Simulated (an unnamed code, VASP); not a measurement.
Ge2F3 in VASP and in the unnamed code

```xyz
5
Lattice="2.6921 -4.1028 0.0000 2.6921 4.1028 0.0000 0.0000 0.0000 3.4943" Properties=species:S:1:pos:R:3 pbc="T T T"
Ge    1.3460    2.0514    0.0000
Ge    1.3460   -2.0514    0.0000
F     2.6921   -1.2675    1.7472
F     2.6921    1.2675    1.7472
F     0.0000    0.0000    1.7472
```

Alike in both runs: functional PBE; k mesh 8 × 8 × 12; occupations gaussian, width 0.1 eV; no spin polarisation.

The unnamed code relaxed the structure, and its values are those at the end. VASP's run is a single point on that final structure, the one shown.

```csv
,VASP,unnamed code
version,VASP 6.6.1,unnamed code
potentials or method,"VASP PAW PBE potentials, release 64 (Ge_d, F)","scalar-relativistic, plane waves, PAW"
plane-wave cutoff (eV),520,420
valence electrons in the cell,49,49
```

The unnamed code gave:

```
gap on the k mesh at the Fermi level (eV) : none
pressure (GPa)                            : 0.0
```

Question: Which values does VASP return?

Answer: gap on the k mesh at the Fermi level (eV): none; pressure (GPa): -0.1.

A gap of «none» marks a metal or a gap that the smearing closes. With one functional, cell and mesh, what is left measures potentials, basis and numerics.

How long it took:

- unnamed code: 130 s of wall time on 1 thread of an Arm Neoverse V1, started by `dft run input.yaml --threads 1 --pin off --max-ram 2560MiB --backend cpu --events-out ev --progress --plain --runs-dir out`.

Each run was timed once on a host shared with other jobs, which can slow it. The unnamed code's time covers its whole relaxation, of 7 steps. The unnamed code was a development build. These times show the scale of the cost.
